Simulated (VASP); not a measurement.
# Ce2O (antifluorite type) (Fm-3m) in VASP: a series of runs, part 2 of 2

VASP 6.6.1. Earlier steps stand in the parts before.

### 3 Single point, PBE

This run uses another cell than the first one, of 18.70 Å³/atom, 1.020 times its volume.

The input, INCAR:

```
  PREC = Accurate
  ENCUT = 520
  EDIFF = 1E-6
  ISMEAR = -1
  SIGMA = 0.06122561905347299
  LREAL = F
  LASPH = T
  NELM = 60
  ALGO = Normal
  ISIF = 2
  LWAVE = F
  LCHARG = F
  GGA = PE
  NBANDS = 22
```

The input, KPOINTS:

```
Automatic mesh
0
Gamma
  16 16 16
```

The input, POSCAR:

```
Ce2O
1.0
    0.0000000000      3.0383495340      3.0383495340
    3.0383495340      0.0000000000      3.0383495340
    3.0383495340      3.0383495340      0.0000000000
Ce O
2 1
Direct
    0.2500000000      0.2500000000      0.2500000000
    0.7500000000      0.7500000000      0.7500000000
    0.0000000000      0.0000000000      0.0000000000
```

Potentials or basis: VASP PAW PBE potentials, release 64 (Ce, O).

Started as:

```
> cat potpaw_PBE.64/Ce/POTCAR potpaw_PBE.64/O/POTCAR > POTCAR
> mpirun -np 1 vasp_std > vasp.out
```

Wall time 6.1 min (1 thread of Oxide Virtual Turin-like, shared host); peak memory 0.28 GiB.

Results (log left out):

```
Free energy            : -20.5044 eV
Pressure               : -0.2 GPa
Band gap on the k mesh : zero (band 15 reaches 10.16 eV, above the bottom of band 16 at 10.07 eV)
```

Levels at points of the mesh, in eV from the Fermi level:
| k point | band 11 | band 12 | band 13 | band 14 | band 15 | band 16 | band 17 | band 18 | band 19 | band 20 |
| --- | --- | --- | --- | --- | --- | --- | --- | --- | --- | --- |
| (0.00, 0.00, 0.00) | -6.34 | -6.34 | -2.05 | -2.05 | -1.62 | 0.47 | 0.47 | 0.47 | 0.51 | 0.51 |
| (0.50, 0.00, 0.00) | -5.41 | -4.82 | -1.10 | -0.23 | -0.23 | 0.28 | 0.28 | 0.28 | 0.28 | 0.47 |
| (0.50, 0.50, 0.00) | -4.81 | -4.81 | -2.46 | -0.88 | -0.13 | 0.21 | 0.21 | 0.23 | 0.43 | 0.47 |

Caveat: spin-orbit coupling is left out, which moves the levels of the heavy elements; the run has no spin polarisation; without U or exact exchange the f levels are misplaced, which can close gaps and shift moments and volumes.

### 4 Single point, PBE

This run uses another cell than the first one, of 19.07 Å³/atom, 1.041 times its volume.

The input, INCAR:

```
SYSTEM = Ce2O
PREC = Accurate ; ENCUT = 520
EDIFF = 1E-7 ; ISMEAR = -1
SIGMA = 0.06122561905347299 ; LREAL = .FALSE.
LASPH = .TRUE. ; NELM = 80
ALGO = Normal ; ISIF = 2
LWAVE = .FALSE. ; LCHARG = .FALSE.
GGA = PE ; NBANDS = 22
```

The input, KPOINTS:

```
Automatic mesh
0
G
  16 16 16
  0 0 0
```

The input, POSCAR:

```
Ce2O
1.0
    0.0000000000      3.0584716405      3.0584716405
    3.0584716405      0.0000000000      3.0584716405
    3.0584716405      3.0584716405      0.0000000000
Ce O
2 1
Direct
    0.2500000000      0.2500000000      0.2500000000
    0.7500000000      0.7500000000      0.7500000000
    0.0000000000      0.0000000000      0.0000000000
```

Started as:

```
> cat potpaw_PBE.64/Ce/POTCAR potpaw_PBE.64/O/POTCAR > POTCAR
> mpirun -np 1 vasp_std > vasp.out
```

Run time: 7.3 min. Hardware: 1 thread of Oxide Virtual Turin-like, shared host; peak memory 0.29 GiB.

The run converged. Its results:

```
Free energy            : -20.4984 eV
Pressure               : -2.0 GPa
Band gap on the k mesh : zero (band 15 reaches 9.93 eV, above the bottom of band 16 at 9.84 eV)
```

Levels at points of the mesh, in eV from the Fermi level:
```
           k point  band 13  band 14  band 15  band 16  band 17  band 18
(0.00, 0.00, 0.00)    -1.99    -1.99    -1.65     0.45     0.45     0.45
(0.50, 0.00, 0.00)    -1.08    -0.22    -0.22     0.27     0.27     0.27
(0.50, 0.50, 0.00)    -2.40    -0.85    -0.12     0.20     0.20     0.21
```

Caveat: spin-orbit coupling is left out, which moves the levels of the heavy elements; the run has no spin polarisation; without U or exact exchange the f levels are misplaced, which can close gaps and shift moments and volumes.

### 5 Single point, PBE

This run uses another cell than the first one, of 19.07 Å³/atom, 1.041 times its volume.

The input, INCAR:

```
PREC = Accurate
ENCUT = 520
EDIFF = 1E-6
ISMEAR = -1
SIGMA = 0.06122561905347299
LREAL = False
LASPH = True
NELM = 100
ALGO = Normal
ISIF = 2
LWAVE = False
LCHARG = False
GGA = PE
NBANDS = 22
```

The input, KPOINTS:

```
regular mesh
0
Gamma
  16 16 16
```

POSCAR is that of step 4.

Started as:

```
> cat potpaw_PBE.64/Ce/POTCAR potpaw_PBE.64/O/POTCAR > POTCAR
> mpirun -np 1 vasp_std > vasp.out
```

It took 5.7 min on 1 thread of Oxide Virtual Turin-like, shared host; peak memory 0.29 GiB.

It converged, with:

- Free energy: -20.4984 eV
- Pressure: -2.0 GPa
- Band gap on the k mesh: zero (band 15 reaches 9.93 eV, above the bottom of band 16 at 9.84 eV)

Levels at points of the mesh, in eV from the Fermi level:
| k point | band 13 | band 14 | band 15 | band 16 | band 17 | band 18 |
| --- | --- | --- | --- | --- | --- | --- |
| (0.00, 0.00, 0.00) | -1.99 | -1.99 | -1.65 | 0.45 | 0.45 | 0.45 |
| (0.50, 0.00, 0.00) | -1.08 | -0.22 | -0.22 | 0.27 | 0.27 | 0.27 |
| (0.50, 0.50, 0.00) | -2.40 | -0.85 | -0.12 | 0.20 | 0.20 | 0.21 |

Caveat: spin-orbit coupling is left out, which moves the levels of the heavy elements; the run has no spin polarisation; without U or exact exchange the f levels are misplaced, which can close gaps and shift moments and volumes.

### 6 Single point, PBE

This run uses another cell than the first one, of 19.45 Å³/atom, 1.061 times its volume.

The input, INCAR:

```
ALGO     = Normal         # electronic algorithm
EDIFF    = 1E-6           # SCF threshold, eV
ENCUT    = 520            # plane-wave cutoff, eV
GGA      = PE             # functional
ISIF     = 2              # what is computed and relaxed
ISMEAR   = -1             # smearing method
LASPH    = True           # aspherical terms in the spheres
LCHARG   = False          # write CHGCAR
LREAL    = False          # projectors in reciprocal space
LWAVE    = False          # write WAVECAR
NBANDS   = 22             # bands
NELM     = 60             # most SCF steps
PREC     = Accurate       # precision mode
SIGMA    = 0.06122561905347299 # smearing width, eV
```

The input, KPOINTS:

```
k-points
0
Gamma
  16 16 16
```

The input, POSCAR:

```
Ce2O
1.0
    0.0000000000      3.0783324025      3.0783324025
    3.0783324025      0.0000000000      3.0783324025
    3.0783324025      3.0783324025      0.0000000000
Ce O
2 1
Direct
    0.2500000000      0.2500000000      0.2500000000
    0.7500000000      0.7500000000      0.7500000000
    0.0000000000      0.0000000000      0.0000000000
```

Potentials or basis: VASP PAW PBE potentials, release 64 (Ce, O).

Started as:

```
> cat potpaw_PBE.64/Ce/POTCAR potpaw_PBE.64/O/POTCAR > POTCAR
> mpirun -np 1 vasp_std > vasp.out
```

Wall time 5.1 min (1 thread of Oxide Virtual Turin-like, shared host); peak memory 0.29 GiB.

It converged, with:

- Free energy: -20.4808 eV
- Pressure: -3.5 GPa
- Band gap on the k mesh: zero (band 15 reaches 9.71 eV, above the bottom of band 16 at 9.61 eV)

Levels at points of the mesh, in eV from the Fermi level:
```csv
k point,band 11,band 12,band 13,band 14,band 15,band 16,band 17,band 18,band 19,band 20
"(0.00, 0.00, 0.00)",-6.10,-6.10,-1.93,-1.93,-1.67,0.43,0.43,0.43,0.47,0.47
"(0.50, 0.00, 0.00)",-5.23,-4.71,-1.05,-0.20,-0.20,0.26,0.26,0.26,0.26,0.43
"(0.50, 0.50, 0.00)",-4.67,-4.67,-2.34,-0.82,-0.11,0.20,0.20,0.20,0.38,0.41
```

Caveat: spin-orbit coupling is left out, which moves the levels of the heavy elements; the run has no spin polarisation; without U or exact exchange the f levels are misplaced, which can close gaps and shift moments and volumes.

### 7 Single point, PBE

This run uses another cell than the first one, of 19.82 Å³/atom, 1.082 times its volume.

The input, INCAR:

```
PREC     = Accurate       # precision mode
ENCUT    = 520            # plane-wave cutoff, eV
EDIFF    = 1E-6           # SCF threshold, eV
ISMEAR   = -1             # smearing method
SIGMA    = 0.06122561905347299 # smearing width, eV
LREAL    = F              # projectors in reciprocal space
LASPH    = T              # aspherical terms in the spheres
NELM     = 100            # most SCF steps
ALGO     = Normal         # electronic algorithm
ISIF     = 2              # what is computed and relaxed
LWAVE    = F              # write WAVECAR
LCHARG   = T              # write CHGCAR
GGA      = PE             # functional
LELF     = T              # ELF
LVHAR    = T            
NBANDS   = 22             # bands
```

The input, KPOINTS:

```
regular mesh
0
Gamma
  16 16 16
```

The input, POSCAR:

```
Ce2O
1.0
    0.0000000000      3.0979401439      3.0979401439
    3.0979401439      0.0000000000      3.0979401439
    3.0979401439      3.0979401439      0.0000000000
Ce O
2 1
Direct
    0.2500000000      0.2500000000      0.2500000000
    0.7500000000      0.7500000000      0.7500000000
    0.0000000000      0.0000000000      0.0000000000
```

Started as:

```
> cat potpaw_PBE.64/Ce/POTCAR potpaw_PBE.64/O/POTCAR > POTCAR
> mpirun -np 1 vasp_std > vasp.out
```

Run time: 9.1 min. Hardware: 1 thread of Oxide Virtual Turin-like, shared host; peak memory 0.32 GiB.

It converged, with:

* Free energy: -20.4528 eV
* Pressure: -4.9 GPa
* Band gap on the k mesh: zero (band 15 reaches 9.50 eV, above the bottom of band 16 at 9.40 eV)

Levels at points of the mesh, in eV from the Fermi level:
```tsv
k point	band 13	band 14	band 15	band 16	band 17	band 18
(0.00, 0.00, 0.00)	-1.87	-1.87	-1.69	0.42	0.42	0.42
(0.50, 0.00, 0.00)	-1.02	-0.18	-0.18	0.24	0.24	0.25
(0.50, 0.50, 0.00)	-2.29	-0.79	-0.10	0.19	0.19	0.19
```

Caveat: spin-orbit coupling is left out, which moves the levels of the heavy elements; the run has no spin polarisation; without U or exact exchange the f levels are misplaced, which can close gaps and shift moments and volumes.

### 8 Overview

| cell | gap on the mesh (eV) | pressure (GPa) |
| --- | --- | --- |
| a = 4.268 Å, angles 60.0°, 3 atoms | none | 1.7 |
| a = 4.297 Å, angles 60.0°, 3 atoms | none | -0.2 |
| a = 4.325 Å, angles 60.0°, 3 atoms | none | -2.0 |
| a = 4.353 Å, angles 60.0°, 3 atoms | none | -3.5 |
| a = 4.381 Å, angles 60.0°, 3 atoms | none | -4.9 |

Alike in all rows: task single point; level PBE; potentials or basis VASP PAW PBE potentials, release 64 (Ce, O); no spin polarisation; k mesh 16 × 16 × 16; cutoff (eV) 520; smearing fermi-dirac 0.0612256 eV.

Caveats: spin-orbit coupling is left out, which moves the levels of the heavy elements; the run has no spin polarisation; without U or exact exchange the f levels are misplaced, which can close gaps and shift moments and volumes.

Absolute energies hang on the potentials; compare differences alone.
